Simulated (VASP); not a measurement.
The system is LuAg3.

```
Lu Ag
1.0
     0.00000    3.38159    3.38159
     3.38159    0.00000    3.38159
     3.38159    3.38159    0.00000
Lu Ag
1 3
Direct
  0.00000 0.00000 0.00000
  0.25000 0.25000 0.25000
  0.75000 0.75000 0.75000
  0.50000 0.50000 0.50000
```

Program: VASP 6.6.1. Alike in all runs: task single point; potentials or basis VASP PAW PBE potentials, release 64 (Lu, Ag); no spin polarisation; cell as given; k mesh 7 × 7 × 7, shifted; cutoff (eV) 520; smearing fermi-dirac 0.2 eV.

Task: Order these runs on this cell by their pressure, lowest first.
A. level BLYP
B. level PBEsol
C. level LDA

Result: C (-6.0 GPa), B (-2.3 GPa), A (8.9 GPa).

Caveats: the PAW data sets were made with another functional, which shifts forces and pressure a little; the cell stands under pressure (at least some runs); the cell stands under tension (at least some runs).

Run times: 3 timed runs behind this (inputs of 4 atoms) took 14 to 34 min of wall time each, on one MPI rank of Intel Xeon 6975P-C (Granite Rapids) or Intel Xeon 8481C. The hosts were shared with other jobs, which can slow a run.
